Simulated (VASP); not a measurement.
**Au: electric field gradients with LDA**

The system is Au.

```
Au
1.0
     2.90000    0.00000    0.00000
    -1.45000    2.51147    0.00000
     0.00000    0.00000    4.78240
Au
2
Direct
  0.33333 0.66667 0.75000
  0.66667 0.33333 0.25000
```

This cell differs from its parent crystal: zz strain of -2 %.

| Quantity | Value |
| --- | --- |
| Program | VASP 6.6.1 |
| Task | electric field gradients |
| Functional | LDA |
| Potentials or basis | VASP PAW LDA potentials, release 64 (Au) |
| Cutoff | 400 eV |
| k mesh | 14 × 14 × 8 |
| Occupations | fermi-dirac, width 0.03 eV |
| Spin | no spin polarisation |
| Dipole correction | no |
| Further INCAR settings | ALGO = Normal; EDIFF = 1e-08; NBANDS = 18 |

The pressure is -7.6 GPa and the band gap on the k mesh is zero (bands 11 and 12 overlap by 6.36 eV). The largest electric field gradient by atom is Au +6.7 V/Å².

Stress tensor (GPa, compression positive):
```
-8.04  0.00  0.00
 0.00 -8.04  0.00
 0.00  0.00 -6.86
```

Levels at points of the mesh, in eV from the Fermi level:
| k point | band 8 | band 9 | band 10 | band 11 | band 12 | band 13 | band 14 | band 15 |
| --- | --- | --- | --- | --- | --- | --- | --- | --- |
| (0.00, 0.00, 0.00) | -3.51 | -3.51 | -2.09 | -2.09 | -0.89 | 2.85 | 14.55 | 16.03 |
| (0.50, 0.00, 0.00) | -1.85 | -1.82 | -1.65 | 0.37 | 1.49 | 5.83 | 7.32 | 7.35 |
| (0.00, 0.00, 0.50) | -4.46 | -2.55 | -2.55 | -2.55 | -2.55 | 10.94 | 10.94 | 14.82 |
| (0.50, 0.00, 0.50) | -2.31 | -1.73 | -1.73 | 0.51 | 0.51 | 3.86 | 3.86 | 13.40 |

Electric field gradients, principal values (V/Å²):
| atom | least | middle | greatest (by size) |
| --- | --- | --- | --- |
| 1 Au | -3.366 | -3.367 | 6.734 |
| 2 Au | -3.366 | -3.367 | 6.734 |

Wall time 47 s on 1 thread of Intel Xeon 8481C, with other jobs on the host, peak memory 0.16 GiB.

Caveat: the cell differs from its parent crystal (zz strain of -2 %); the cell stands under tension; without QUAD_EFG the Cq values of the log hold for a quadrupole moment of 1 mb, not for the nuclei; spin-orbit coupling is left out, which moves the levels of the heavy elements.
